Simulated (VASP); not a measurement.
**AlN: single point with PBE**

AlN:

```
Al N
1.0
     0.00000    2.20159    2.20159
     2.20159    0.00000    2.20159
     2.20159    2.20159    0.00000
Al N
1 1
Direct
  0.00000 0.00000 0.00000
  0.25000 0.25000 0.25000
```

```json
{
 "Program": "VASP 6.6.1",
 "Task": "single point",
 "Functional": "PBE",
 "Potentials or basis": "VASP PAW PBE potentials, release 64 (Al, N)",
 "Cutoff": "600 eV",
 "k mesh": "10 × 10 × 10",
 "Occupations": "gaussian, width 0.02 eV",
 "Spin": "no spin polarisation",
 "Dipole correction": "no",
 "Further INCAR settings": "ALGO = Normal; EDIFF = 1e-06; NBANDS = 11"
}
```

```yaml
Pressure: -0.4 GPa
Band_gap_on_the_k_mesh: 3.31 eV (least direct gap 3.98 eV)
```

Levels at points of the mesh, in eV from the valence-band top:
```
           k point  band 1  band 2  band 3  band 4  band 5  band 6  band 7  band 8  band 9
(0.00, 0.00, 0.00)  -14.84    0.00    0.00    0.00    3.98   12.32   12.32   12.32   17.50
(0.50, 0.00, 0.00)  -12.87   -5.75   -0.48   -0.48    7.16    9.70   11.00   11.00   17.67
(0.50, 0.50, 0.00)  -12.25   -4.83   -1.75   -1.75    3.31    8.47   13.64   15.44   15.44
```

Run time: 13 s on 1 thread of Intel Xeon 8481C, with other jobs on the host, peak memory 0.15 GiB.

A k mesh can miss the band edges.
